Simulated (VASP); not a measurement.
Write the native input for VASP 6.6.1 that does the following.

```yaml
Task: single point
Functional: PBE
Potentials_or_basis: VASP PAW PBE potentials, release 64 (Ga_d, As)
Cutoff: 500 eV
k_mesh: 7 × 7 × 7
Occupations: fermi-dirac, width 0.02 eV
Spin: no spin polarisation
Dipole_correction: no
Further_INCAR_settings: ALGO = Normal; EDIFF = 1e-06; NBANDS = 16
```

The structure of GaAs lies in POSCAR:

```
GaAs
1.0
    0.0000000000      2.8720696726      2.8720696726
    2.8720696726      0.0000000000      2.8720696726
    2.8720696726      2.8720696726      0.0000000000
Ga As
1 1
Direct
    0.0000000000      0.0000000000      0.0000000000
    0.2500000000      0.2500000000      0.2500000000
```

The input as run:

INCAR

```
ALGO = Normal ; EDIFF = 1E-6
ENCUT = 500 ; GGA = PE
GGA_COMPAT = F ; ISIF = 2
ISMEAR = -1 ; LASPH = T
LCHARG = T ; LELF = T
LREAL = F ; LVHAR = T
LWAVE = F ; NBANDS = 16
NELM = 120 ; PREC = Accurate
SIGMA = 0.02
```

KPOINTS

```
k-points
0
Gamma
  7 7 7
```

Potentials or basis: VASP PAW PBE potentials, release 64 (Ga_d, As).

Run with:

```console
$ cat potpaw_PBE.64/Ga_d/POTCAR potpaw_PBE.64/As/POTCAR > POTCAR
$ mpirun -np 1 vasp_std > vasp.out
```

Results of the run:

```json
{
 "Pressure": "0.1 GPa",
 "Band gap on the k mesh": "0.17 eV"
}
```

Caveat: semilocal functionals underestimate gaps, and a narrow one can read as zero.

Wall time 12 s on 1 thread of Intel Xeon 8481C, with other jobs on the host, peak memory 0.17 GiB.
